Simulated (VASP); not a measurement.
# BaLiMnF (P4/nmm) in VASP: single point with PBE

Aim: the single point of BaLiMnF with PBE.

Everything below comes from runs of VASP 6.6.1. Logs are shortened: lines on timing, memory, paths and dates and some standing lists are left out, and cuts for length are marked.

## (1) The cell of the first run

It takes space group P4/nmm (No. 129, tetragonal). Conventional cell: a = 4.097 Å, b = 4.097 Å, c = 9.570 Å, α = 90.00°, β = 90.00°, γ = 90.00°. Within 3.5 Å of Ba (site symmetry 4mm) lie 4 F at 2.63 Å and 4 Li at 3.38 Å. Mn (site symmetry -4m2) has 4 Li at 2.47 Å and 4 Mn at 2.90 Å within 3.3 Å. Li (site symmetry 4mm) has 4 Mn at 2.47 Å and 4 Ba at 3.38 Å within 3.4 Å. F (site symmetry -4m2) has 4 Ba at 2.63 Å and 4 F at 2.90 Å within 3.5 Å.

## (2) Single point, PBE

Input file INCAR:

```
SYSTEM = BaLiMnF
PREC = Accurate
ENCUT = 880
EDIFF = 1E-6
ISMEAR = -1
SIGMA = 0.0391
LREAL = .FALSE.
LASPH = .TRUE.
NELM = 120
ALGO = Normal
ISIF = 2
LWAVE = .FALSE.
LCHARG = .FALSE.
GGA = PE
NBANDS = 45
GGA_COMPAT = .FALSE.
```

Input file KPOINTS:

```
regular mesh
0
G
  4 4 2
  0 0 0
```

Input file POSCAR:

```
BaLiMnF
1.0
    4.0973282016      0.0000000000      0.0000000000
    0.0000000000      4.0973282016      0.0000000000
    0.0000000000      0.0000000000      9.5700747940
Ba Mn Li F
2 2 2 2
Direct
    0.2500000000      0.2500000000      0.3268479827
    0.7500000000      0.7500000000      0.6731520173
    0.2500000000      0.7500000000      0.0000000000
    0.7500000000      0.2500000000      0.0000000000
    0.7500000000      0.7500000000      0.1442575274
    0.2500000000      0.2500000000      0.8557424726
    0.2500000000      0.7500000000      0.5000000000
    0.7500000000      0.2500000000      0.5000000000
```

Potentials or basis: VASP PAW PBE potentials, release 64 (Ba_sv, Mn_sv, Li_sv, F).

On the command line:

```
> cat potpaw_PBE.64/Ba_sv/POTCAR potpaw_PBE.64/Mn_sv/POTCAR potpaw_PBE.64/Li_sv/POTCAR potpaw_PBE.64/F/POTCAR > POTCAR
> mpirun -np 1 vasp_std > vasp.out
```

OUTCAR:

```text
SYSTEM = BaLiMnF
   PREC = Accurate
   ENCUT = 880
   EDIFF = 1E-6
   ISMEAR = -1
   LREAL = .FALSE.
   LASPH = .TRUE.
   NELM = 120
   ISIF = 2
   GGA = PE

 ion  position               nearest neighbor table
   1  0.250  0.250  0.327-   7 2.63   8 2.63   7 2.63   8 2.63   5 3.38   5 3.38   5 3.38   5 3.38
                             4 3.74   3 3.74   4 3.74   3 3.74   2 4.40   2 4.40   2 4.40   2 4.40
   2  0.750  0.750  0.673-   7 2.63   8 2.63   8 2.63   7 2.63   6 3.38   6 3.38   6 3.38   6 3.38
                             3 3.74   4 3.74   4 3.74   3 3.74   1 4.40   1 4.40   1 4.40   1 4.40
   3  0.250  0.750  0.000-   5 2.47   6 2.47   6 2.47   5 2.47   1 3.74   1 3.74   2 3.74   2 3.74

   4  0.750  0.250  0.000-   5 2.47   6 2.47   5 2.47   6 2.47   2 3.74   1 3.74   1 3.74   2 3.74

   5  0.750  0.750  0.144-   3 2.47   4 2.47   4 2.47   3 2.47   1 3.38   1 3.38   1 3.38   1 3.38

   6  0.250  0.250  0.856-   3 2.47   4 2.47   3 2.47   4 2.47   2 3.38   2 3.38   2 3.38   2 3.38

   7  0.250  0.750  0.500-   1 2.63   2 2.63   1 2.63   2 2.63
   8  0.750  0.250  0.500-   1 2.63   2 2.63   2 2.63   1 2.63

  LATTYP: Found a simple tetragonal cell.
 ALAT       =     4.0973282016
 C/A-ratio  =     2.3356866531

  Lattice vectors:

 A1 = (   4.0973282016,   0.0000000000,   0.0000000000)
 A2 = (   0.0000000000,   4.0973282016,   0.0000000000)
 A3 = (   0.0000000000,   0.0000000000,   9.5700747940)

Analysis of symmetry for initial positions (statically):
=====================================================================
 Subroutine PRICEL returns:
 Original cell was already a primitive cell.

 Routine SETGRP: Setting up the symmetry group for a
 simple tetragonal supercell.

 Subroutine GETGRP returns: Found 16 space group operations
 (whereof  4 operations were pure point group operations)
 out of a pool of 16 trial point group operations.

The static configuration has the point symmetry C_2h.
 The point group associated with its full space group is D_4h.

Analysis of symmetry for dynamics (positions and initial velocities):
=====================================================================
 Subroutine PRICEL returns:
 Original cell was already a primitive cell.

 Routine SETGRP: Setting up the symmetry group for a
 simple tetragonal supercell.

 Subroutine GETGRP returns: Found 16 space group operations
[... 105 lines left out ...]
   EDIFFG = 0.1E-04   stopping-criterion for IOM
   NSW    =      0    number of steps for IOM
   IBRION =     -1    ionic relax: 0-MD 1-quasi-New 2-CG
   NFREE  =      0    steps in history (QN), initial steepest desc. (CG)
   ISIF   =      2    stress and relaxation
   ISYM   =      2    0-nonsym 1-usesym 2-fastsym
   POTIM  = 0.5000    time-step for ionic-motion
   TEBEG  =    0.0;   TEEND  =   0.0 temperature during run
   PSTRESS=    0.0 pullay stress
   NELECT =      70.0000    total number of electrons
   NUPDOWN=      -1.0000    fix difference up-down
   EMIN   =  10.00;   EMAX   =-10.00  energy-range for DOS
   EFERMI =   0.00;   METHOD = LEGACY
   ISMEAR =    -1;   SIGMA  =   0.04  broadening in eV -4-tet -1-fermi 0-gaus
   EFERMI_NEDOS =   21; number of points for ismear=-14 and -15
   IALGO  =     38    algorithm
   IMIX   =      4    mixing-type and parameters
     AMIX     =   0.40;   BMIX     =  1.00
     AMIX_MAG =   1.60;   BMIX_MAG =  1.00
  volume/ion in A,a.u.               =      20.08       135.53
  Fermi-wavevector in a.u.,A,eV,Ry     =   1.241086  2.345313 20.956980  1.540295
  Thomas-Fermi vector in A             =   2.375499
   LORBIT       =      0    0 simple, 1 ext, 2 COOP (PROOUT), +10 PAW based schemes
   GGA     = PE    functional components
   LHFCALC =     F    Hartree Fock is set to
   AEXX    =    0.0000 exact exchange contribution
   IVDW    =     0    specifies the selected vdW correction
   LEPSILON=     F    determine dielectric tensor
   LRPA    =     F    only Hartree local field effects (RPA)
 non-spin polarized calculation
  energy-cutoff  :      880.00
  volume of cell :      160.66
 maximum number of plane-waves:      9548
 NGX is ok and might be reduce to    40

 number of electron      69.9999995 magnetization

 Free energy of the ion-electron system (eV)
  ---------------------------------------------------
  ext. energy  EPLUGINS =         0.00000000
  ---------------------------------------------------
  free energy    TOTEN  =       -34.96884546 eV

  energy without entropy =      -34.91511875  energy(sigma->0) =      -34.94198210

 E-fermi :   3.9383     XC(G=0):  -9.3000

 val. band max:        3.9234262529   @ k =   0.5000   0.2500   0.0000
 cond. band min:       3.9680730990   @ k =   0.5000   0.0000   0.0000
 fundamental gap:      0.0446468461
 Fermi energy:         3.9383077678

 k-point     1 :       0.0000    0.0000    0.0000
  band No.  band energies     occupation
      1     -74.7807      2.00000
      2     -74.7668      2.00000
      3     -43.6294      2.00000
      4     -43.6294      2.00000
      5     -43.5561      2.00000
      6     -43.5561      2.00000
[... 565 lines left out ...]
     44       5.8750      0.00000
     45       9.5031      0.00000

------------------------ aborting loop because EDIFF is reached ----------------------------------------

  FORCE on cell =-STRESS in cart. coord.  units (eV):
  Direction    XX          YY          ZZ          XY          YZ          ZX
  --------------------------------------------------------------------------------------
  -------------------------------------------------------------------------------------
  Total        0.5633459      0.5633459      0.7923858      0.0000000     -0.0000000     -0.0000000
  in kB        5.6178339      5.6178339      7.9018797      0.0000000     -0.0000000     -0.0000000
  external PRESSURE =       6.3791825 kB  Pullay stress =       0.0000000 kB

 VOLUME and BASIS-vectors are now :
 -----------------------------------------------------------------------------
  energy-cutoff  :      880.00
  volume of cell :      160.66
      direct lattice vectors                 reciprocal lattice vectors
     4.097328202  0.000000000  0.000000000     0.244061484  0.000000000  0.000000000
     0.000000000  4.097328202  0.000000000     0.000000000  0.244061484  0.000000000
     0.000000000  0.000000000  9.570074794     0.000000000  0.000000000  0.104492391

 POSITION                                       TOTAL-FORCE (eV/Angst)
 -----------------------------------------------------------------------------------
      1.02433      1.02433      3.12796        -0.000000      0.000000     -0.139229
      3.07300      3.07300      6.44212         0.000000      0.000000      0.139229
      1.02433      3.07300      0.00000        -0.000000      0.000000     -0.000000
      3.07300      1.02433      0.00000         0.000000      0.000000      0.000000
      3.07300      3.07300      1.38056        -0.000000     -0.000000     -0.007557
      1.02433      1.02433      8.18952         0.000000      0.000000      0.007557
      1.02433      3.07300      4.78504        -0.000000     -0.000000     -0.000000
      3.07300      1.02433      4.78504         0.000000      0.000000     -0.000000
 -----------------------------------------------------------------------------------
    total drift:                                0.000000      0.000000     -0.000000

  FREE ENERGIE OF THE ION-ELECTRON SYSTEM (eV)
  ---------------------------------------------------
  free  energy   TOTEN  =       -34.9688454575 eV

  energy  without entropy=      -34.9151187473  energy(sigma->0) =      -34.94198210
```

OSZICAR:

```text
N       E                     dE             d eps       ncg     rms          rms(c)
DAV:   1     0.132705468273E+04    0.13271E+04   -0.43930E+04  1231   0.388E+03
DAV:   2     0.177936317375E+03   -0.11491E+04   -0.11058E+04  1125   0.864E+02
DAV:   3    -0.134620497935E+02   -0.19140E+03   -0.18529E+03  1534   0.315E+02
DAV:   4    -0.373143208184E+02   -0.23852E+02   -0.23406E+02  1968   0.935E+01
[... 11 lines left out ...]
DAV:  16    -0.349689227222E+02    0.35571E-04   -0.32929E-05  1702   0.249E-02    0.125E-01
DAV:  17    -0.349688586085E+02    0.64114E-04   -0.98725E-05  1256   0.409E-02    0.539E-02
DAV:  18    -0.349688494594E+02    0.91491E-05   -0.29834E-05  1603   0.258E-02    0.304E-02
DAV:  19    -0.349688460755E+02    0.33839E-05   -0.63956E-06  1344   0.121E-02    0.128E-02
DAV:  20    -0.349688454575E+02    0.61798E-06   -0.53494E-06  1323   0.102E-02
   1 F= -.34968845E+02 E0= -.34941982E+02  d E =-.537267E-01
```

Wall time 9.3 min (1 thread of Intel Xeon Platinum 8259CL at 2.50GHz (Skylake/Cascade Lake), shared host); peak memory 0.51 GiB.

What came out:

```
Free energy            : -34.9688 eV
Pressure               : 0.6 GPa
Largest force          : 0.139 eV/Å
Band gap on the k mesh : zero (bands 35 and 36 overlap by 0.57 eV)
```

Forces on the atoms (eV/Å):
```
Ba   0.000  0.000 -0.139
Ba   0.000  0.000  0.139
Mn   0.000  0.000  0.000
Mn   0.000  0.000  0.000
Li   0.000  0.000 -0.008
Li   0.000  0.000  0.008
F    0.000  0.000  0.000
F    0.000  0.000  0.000
```

Caveat: the k points lie up to 0.38 Å⁻¹ apart, too coarse for converged energies and pressures of a metal; spin-orbit coupling is left out, which moves the levels of the heavy elements; the run has no spin polarisation.

The gap in the log of VASP goes by the Fermi energy; the results here count the filled bands.